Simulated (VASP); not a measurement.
# Cu3I (Pm-3m) in VASP: a series of runs, part 2 of 3

VASP 6.6.1.

## (3) Relaxation of cell and atoms, PBE

This run uses another cell than the first one, of 19.75 Å³/atom.

The input, INCAR:

```
PREC = Accurate ; ENCUT = 600
EDIFF = 1E-7 ; ISMEAR = 0
SIGMA = 0.1 ; LREAL = False
LASPH = True ; NELM = 60
ALGO = Normal ; ISIF = 3
LWAVE = False ; LCHARG = False
GGA = PE ; IBRION = 2
NSW = 90 ; EDIFFG = -0.04
```

The input, KPOINTS:

```
Automatic mesh
0
Gamma
  4 4 4
```

The input, POSCAR:

```
Cu3I
1.0
    4.2909590893      0.0000000000      0.0000000000
    0.0000000000      4.2909590893      0.0000000000
    0.0000000000      0.0000000000      4.2909590893
Cu I
3 1
Direct
    0.0000000000      0.5000000000      0.5000000000
    0.5000000000      0.0000000000      0.5000000000
    0.5000000000      0.5000000000      0.0000000000
    0.0000000000      0.0000000000      0.0000000000
```

Potentials or basis: VASP PAW PBE potentials, release 64 (Cu, I).

Command:

```
> cat potpaw_PBE.64/Cu/POTCAR potpaw_PBE.64/I/POTCAR > POTCAR
> mpirun -np 1 vasp_std > vasp.out
```

OUTCAR:

```text
PREC = Accurate
   ENCUT = 600
   EDIFF = 1E-7
   ISMEAR = 0
   LREAL = False
   LASPH = True
   NELM = 60
   ISIF = 3
   GGA = PE
   IBRION = 2
   NSW = 90
   EDIFFG = -0.04

 ion  position               nearest neighbor table
   1  0.000  0.500  0.500-   4 3.03   4 3.03   4 3.03   4 3.03
   2  0.500  0.000  0.500-   4 3.03   4 3.03   4 3.03   4 3.03
   3  0.500  0.500  0.000-   4 3.03   4 3.03   4 3.03   4 3.03
   4  0.000  0.000  0.000-   1 3.03   2 3.03   3 3.03   1 3.03   2 3.03   1 3.03   3 3.03   1 3.03
                             2 3.03   3 3.03   2 3.03   3 3.03

  LATTYP: Found a simple cubic cell.
 ALAT       =     4.2909590893

  Lattice vectors:

 A1 = (   4.2909590893,   0.0000000000,   0.0000000000)
 A2 = (   0.0000000000,   4.2909590893,   0.0000000000)
 A3 = (   0.0000000000,   0.0000000000,   4.2909590893)

Analysis of symmetry for initial positions (statically):
=====================================================================
 Subroutine PRICEL returns:
 Original cell was already a primitive cell.

 Routine SETGRP: Setting up the symmetry group for a
 simple cubic supercell.

 Subroutine GETGRP returns: Found 48 space group operations
 (whereof 48 operations were pure point group operations)
 out of a pool of 48 trial point group operations.

The static configuration has the point symmetry O_h .

Analysis of symmetry for dynamics (positions and initial velocities):
=====================================================================
 Subroutine PRICEL returns:
 Original cell was already a primitive cell.

 Routine SETGRP: Setting up the symmetry group for a
 simple cubic supercell.

 Subroutine GETGRP returns: Found 48 space group operations
 (whereof 48 operations were pure point group operations)
 out of a pool of 48 trial point group operations.

The dynamic configuration has the point symmetry O_h .

 Subroutine INISYM returns: Found 48 space group operations
 (whereof 48 operations are pure point group operations),
 and found     1 'primitive' translations

----------------------------------------------------------------------------------------

                                     Primitive cell

  volume of cell :      79.0066

  direct lattice vectors                    reciprocal lattice vectors
     4.290959089  0.000000000  0.000000000     0.233048132  0.000000000  0.000000000
     0.000000000  4.290959089  0.000000000     0.000000000  0.233048132  0.000000000
     0.000000000  0.000000000  4.290959089     0.000000000  0.000000000  0.233048132

  length of vectors
     4.290959089  4.290959089  4.290959089     0.233048132  0.233048132  0.233048132

  position of ions in fractional coordinates (direct lattice)
     0.000000000  0.500000000  0.500000000
     0.500000000  0.000000000  0.500000000
     0.500000000  0.500000000  0.000000000
     0.000000000  0.000000000  0.000000000

  ion indices of the primitive-cell ions
   primitive index   ion index
                 1           1
                 2           2
                 3           3
                 4           4

----------------------------------------------------------------------------------------

 KPOINTS: Automatic mesh

Automatic generation of k-mesh.
 Grid dimensions read from file:
 generate k-points for:    4    4    4

 Generating k-lattice:

  Cartesian coordinates                     Fractional coordinates (reciprocal lattice)
     0.058262033  0.000000000  0.000000000     0.250000000  0.000000000  0.000000000
     0.000000000  0.058262033  0.000000000     0.000000000  0.250000000  0.000000000
     0.000000000  0.000000000  0.058262033     0.000000000  0.000000000  0.250000000

  Length of vectors
     0.058262033  0.058262033  0.058262033

  Shift w.r.t. Gamma in fractional coordinates (k-lattice)
     0.000000000  0.000000000  0.000000000

 Subroutine IBZKPT returns following result:
 ===========================================

 Found     10 irreducible k-points:

 Following reciprocal coordinates:
            Coordinates               Weight
  0.000000  0.000000  0.000000      1.000000
  0.250000  0.000000  0.000000      6.000000
  0.500000  0.000000  0.000000      3.000000
  0.250000  0.250000  0.000000     12.000000
  0.500000  0.250000  0.000000     12.000000
  0.500000  0.500000  0.000000      3.000000
  0.250000  0.250000  0.250000      8.000000
  0.500000  0.250000  0.250000     12.000000
  0.500000  0.500000  0.250000      6.000000
  0.500000  0.500000  0.500000      1.000000
   k-points           NKPTS =     10   k-points in BZ     NKDIM =     10   number of bands    NBANDS=     24
   number of dos      NEDOS =    301   number of ions     NIONS =      4
   total plane-waves  NPLWV =  46656
   dimension x,y,z NGX =    36 NGY =   36 NGZ =   36
   dimension x,y,z NGXF=    72 NGYF=   72 NGZF=   72
   ions per type =               3   1
   NGX,Y,Z   is equivalent  to a cutoff of  13.95, 13.95, 13.95 a.u.
   NGXF,Y,Z  is equivalent  to a cutoff of  27.90, 27.90, 27.90 a.u.
 SYSTEM =  unknown system
   PREC   = accura    normal or accurate (medium, high low for compatibility)
   ISTART =      0    job   : 0-new  1-cont  2-samecut
   ICHARG =      2    charge: 1-file 2-atom 10-const
   ISPIN  =      1    spin polarized calculation?
   LNONCOLLINEAR =      F non collinear calculations
   LSORBIT =      F    spin-orbit coupling
   LASPH  =      T    aspherical Exc in radial PAW
   ENCUT  =  600.0 eV  44.10 Ry    6.64 a.u.   8.57  8.57  8.57*2*pi/ulx,y,z
   NELM   =     60;   NELMIN=  2; NELMDL= -5     # of ELM steps
   EDIFF  = 0.1E-06   stopping-criterion for ELM
   LREAL  =      F    real-space projection
   EDIFFG = -.4E-01   stopping-criterion for IOM
   NSW    =     90    number of steps for IOM
   IBRION =      2    ionic relax: 0-MD 1-quasi-New 2-CG
   NFREE  =      1    steps in history (QN), initial steepest desc. (CG)
   ISIF   =      3    stress and relaxation
   ISYM   =      2    0-nonsym 1-usesym 2-fastsym
   POTIM  = 0.5000    time-step for ionic-motion
   TEBEG  =    0.0;   TEEND  =   0.0 temperature during run
   PSTRESS=    0.0 pullay stress
   NELECT =      40.0000    total number of electrons
   NUPDOWN=      -1.0000    fix difference up-down
   EMIN   =  10.00;   EMAX   =-10.00  energy-range for DOS
   EFERMI =   0.00;   METHOD = LEGACY
   ISMEAR =     0;   SIGMA  =   0.10  broadening in eV -4-tet -1-fermi 0-gaus
   EFERMI_NEDOS =   21; number of points for ismear=-14 and -15
   IALGO  =     38    algorithm
   IMIX   =      4    mixing-type and parameters
     AMIX     =   0.40;   BMIX     =  1.00
     AMIX_MAG =   1.60;   BMIX_MAG =  1.00
  volume/ion in A,a.u.               =      19.75       133.29
  Fermi-wavevector in a.u.,A,eV,Ry     =   1.304790  2.465695 23.163587  1.702476
  Thomas-Fermi vector in A             =   2.435702
   LORBIT       =      0    0 simple, 1 ext, 2 COOP (PROOUT), +10 PAW based schemes
   GGA     = PE    functional components
   LHFCALC =     F    Hartree Fock is set to
   AEXX    =    0.0000 exact exchange contribution
   IVDW    =     0    specifies the selected vdW correction
   LEPSILON=     F    determine dielectric tensor
   LRPA    =     F    only Hartree local field effects (RPA)
 conjugate gradient relaxation of ions
 non-spin polarized calculation
 Gauss-broadening in eV      SIGMA  =   0.10
  energy-cutoff  :      600.00
  volume of cell :       79.01
 maximum number of plane-waves:      2666
 NGX is ok and might be reduce to    36

--------------------------------------- Ionic step        1  -------------------------------------------

 number of electron      39.9999969 magnetization

 Free energy of the ion-electron system (eV)
  ---------------------------------------------------
  ext. energy  EPLUGINS =         0.00000000
  ---------------------------------------------------
  free energy    TOTEN  =       -10.22942228 eV

  energy without entropy =      -10.22142600  energy(sigma->0) =      -10.22542414

------------------------ aborting loop because EDIFF is reached ----------------------------------------

  FORCE on cell =-STRESS in cart. coord.  units (eV):
  Direction    XX          YY          ZZ          XY          YZ          ZX
  --------------------------------------------------------------------------------------
  -------------------------------------------------------------------------------------
  Total       -3.8323798     -3.8323798     -3.8323798      0.0000000     -0.0000000      0.0000000
  in kB      -77.7169954    -77.7169954    -77.7169954      0.0000000     -0.0000000      0.0000000
  external PRESSURE =     -77.7169954 kB  Pullay stress =       0.0000000 kB
[... 61 lines left out ...]
  energy  without entropy=      -10.5565420859  energy(sigma->0) =      -10.55956362

--------------------------------------- Ionic step        3  -------------------------------------------

 number of electron      39.9999956 magnetization

 Free energy of the ion-electron system (eV)
  ---------------------------------------------------
  ext. energy  EPLUGINS =         0.00000000
  ---------------------------------------------------
  free energy    TOTEN  =       -10.56804576 eV

  energy without entropy =      -10.56217082  energy(sigma->0) =      -10.56510829

 E-fermi :   8.2061     XC(G=0): -11.3391

 val. band max:        8.1219392406   @ k =   0.2500   0.2500   0.2500
 cond. band min:       8.2411150969   @ k =   0.5000   0.5000   0.5000
 fundamental gap:      0.1191758563
 Fermi energy:         8.2061278744

 k-point     1 :       0.0000    0.0000    0.0000
  band No.  band energies     occupation
      1      -7.5534      2.00000
      2       3.0124      2.00000
      3       3.2916      2.00000
      4       3.2916      2.00000
      5       3.2916      2.00000
      6       4.0673      2.00000
[... 290 lines left out ...]
  FREE ENERGIE OF THE ION-ELECTRON SYSTEM (eV)
  ---------------------------------------------------
  free  energy   TOTEN  =       -10.5680457591 eV

  energy  without entropy=      -10.5621708217  energy(sigma->0) =      -10.56510829

 reached required accuracy - stopping structural energy minimisation
```

CONTCAR:

```text
Cu3I
   1.00000000000000
     4.0678645860014289   -0.0000000000000000    0.0000000000000000
     0.0000000000000000    4.0678645860014289    0.0000000000000000
     0.0000000000000000   -0.0000000000000000    4.0678645860014289
  Cu              I
     3     1
Direct
     0.0000000000000000    0.5000000000000000    0.5000000000000000
     0.5000000000000000    0.0000000000000000    0.5000000000000000
     0.5000000000000000    0.5000000000000000    0.0000000000000000
     0.0000000000000000    0.0000000000000000    0.0000000000000000

  0.00000000E+00  0.00000000E+00  0.00000000E+00
  0.00000000E+00  0.00000000E+00  0.00000000E+00
  0.00000000E+00  0.00000000E+00  0.00000000E+00
  0.00000000E+00  0.00000000E+00  0.00000000E+00
```

Run time: 97 s. Hardware: 1 thread of Intel Xeon Platinum 8259CL at 2.50GHz (Skylake/Cascade Lake), shared host; peak memory 0.22 GiB.

What came out:

| Quantity | Value |
| --- | --- |
| Free energy | -10.5680 eV |
| Relaxed volume | 16.83 Å³/atom |
| Relaxed cell | a = 4.068 Å, b = 4.068 Å, c = 4.068 Å, α = 90.00°, β = 90.00°, γ = 90.00° |
| Space group after relaxing (to 0.1 Å) | Pm-3m (No. 221) |
| Energy gained by relaxing | 84.7 meV/atom |
| Ionic steps | 3 |
| Pressure after relaxing | 0.0 GPa |
| Band gap on the k mesh | 0.12 eV (least direct gap 0.50 eV) |

The path:
```tsv
step	energy change (eV)	largest force (eV/Å)	pressure (GPa)	volume (Å³)
1	0.0000	0.0000	-7.77	79.01
2	-0.3332	0.0000	-1.34	68.55
3	-0.3386	0.0000	-0.04	67.31
```

Final structure:
```
CELL_PARAMETERS angstrom
4.06786 0.00000 0.00000
0.00000 4.06786 0.00000
0.00000 0.00000 4.06786
ATOMIC_POSITIONS crystal
Cu 0.00000 0.50000 0.50000
Cu 0.50000 0.00000 0.50000
Cu 0.50000 0.50000 0.00000
I 0.00000 0.00000 0.00000
```

Caveat: spin-orbit coupling is left out, which moves the levels of the heavy elements. A k mesh can miss the band edges.

## (4) Single point, PBE

This run uses another cell than the first one, of 16.64 Å³/atom.

The input, INCAR:

```
SYSTEM = Cu3I
PREC     = Accurate       ! precision mode
ENCUT    = 520            ! plane-wave cutoff, eV
EDIFF    = 1E-6           ! SCF threshold, eV
ISMEAR   = 0              ! smearing method
SIGMA    = 0.01           ! smearing width, eV
LREAL    = .False.        ! projectors in reciprocal space
LASPH    = .True.         ! aspherical terms in the spheres
NELM     = 100            ! most SCF steps
ALGO     = Normal         ! electronic algorithm
ISIF     = 2              ! what is computed and relaxed
LWAVE    = .False.        ! write WAVECAR
LCHARG   = .False.        ! write CHGCAR
GGA      = PE             ! functional
NBANDS   = 28             ! bands
```

The input, KPOINTS:

```
regular mesh
0
Gamma
  10 10 10
  0 0 0
```

The input, POSCAR:

```
Cu3I
1.0
    4.0524692108      0.0000000000      0.0000000000
    0.0000000000      4.0524692108      0.0000000000
    0.0000000000      0.0000000000      4.0524692108
Cu I
3 1
Direct
    0.0000000000      0.5000000000      0.5000000000
    0.5000000000      0.0000000000      0.5000000000
    0.5000000000      0.5000000000      0.0000000000
    0.0000000000      0.0000000000      0.0000000000
```

Command:

```
> cat potpaw_PBE.64/Cu/POTCAR potpaw_PBE.64/I/POTCAR > POTCAR
> mpirun -np 1 vasp_std > vasp.out
```

Run time: 2.1 min. Hardware: 1 thread of Intel Xeon Platinum 8259CL at 2.50GHz (Skylake/Cascade Lake), shared host; peak memory 0.23 GiB.

It converged, with:

```
Free energy            : -10.6369 eV
Pressure               : 0.1 GPa
Band gap on the k mesh : zero (bands 20 and 21 overlap by 0.47 eV)
```

Levels at points of the mesh, in eV from the Fermi level:
| k point | band 16 | band 17 | band 18 | band 19 | band 20 | band 21 | band 22 | band 23 | band 24 | band 25 |
| --- | --- | --- | --- | --- | --- | --- | --- | --- | --- | --- |
| (0.00, 0.00, 0.00) | -2.68 | -2.52 | -2.37 | -2.37 | -2.37 | 1.92 | 1.92 | 4.61 | 4.61 | 4.61 |
| (0.50, 0.00, 0.00) | -2.65 | -2.36 | -1.76 | -1.76 | -1.61 | 1.39 | 2.10 | 2.10 | 2.63 | 3.90 |
| (0.50, 0.50, 0.00) | -2.92 | -2.80 | -2.25 | -2.25 | -0.98 | 1.14 | 3.29 | 3.29 | 3.91 | 3.91 |
| (0.50, 0.50, 0.50) | -2.95 | -2.47 | -2.47 | -2.47 | -1.55 | -0.07 | -0.07 | -0.07 | 7.95 | 7.95 |

Caveat: spin-orbit coupling is left out, which moves the levels of the heavy elements.

(Part 2 of 3 ends here.)

The gap in the log of VASP goes by the Fermi energy; the results here count the filled bands.